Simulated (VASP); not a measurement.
Runs of VASP 6.6.1 on NbTe. The structure is that of space group Pm-3m (No. 221), or close to it. The cells are those of the table. 

```tsv
level	cell	share of exact exchange	screening parameter	gap on the mesh (eV)	pressure (GPa)
PBEsol-based screened hybrid with 25 % exact exchange	a = 3.363 Å, 2 atoms	0.25	0.207 1/Å	none	-0.5
r2SCANh	a = 3.426 Å, 2 atoms	0.1	-	none	(a)
r2SCAN0	a = 3.426 Å, 2 atoms	0.25	-	none	(b)
r2SCAN50	a = 3.426 Å, 2 atoms	0.5	-	none	-8.7
HF	a = 3.426 Å, 2 atoms	1	-	none	0.5
```

Alike in all rows: task single point; potentials or basis VASP PAW PBE potentials, release 64 (Nb_sv, Te); no spin polarisation; k mesh 4 × 4 × 4; cutoff (eV) 520; smearing fermi-dirac 0.05 eV.

Question: Fill in the values left out.

Answer: (a) -3.0; (b) -4.5.

Caveats: all runs use coarse meshes; the PAW data sets were made with another functional, which shifts forces and pressure a little; spin-orbit coupling is left out, which moves the levels of the heavy elements.

A k mesh can miss the band edges, and the runs leave out spin-orbit coupling on Nb, Te.

A gap of «none» marks levels without a gap at the run's occupations.

Time and hardware: 5 timed runs behind this (inputs of 2 atoms) took 9.3 to 14 min of wall time each (median 10 min), on one MPI rank of Intel Xeon Platinum 8259CL (Skylake/Cascade Lake). The hosts were shared, so the times are rough.
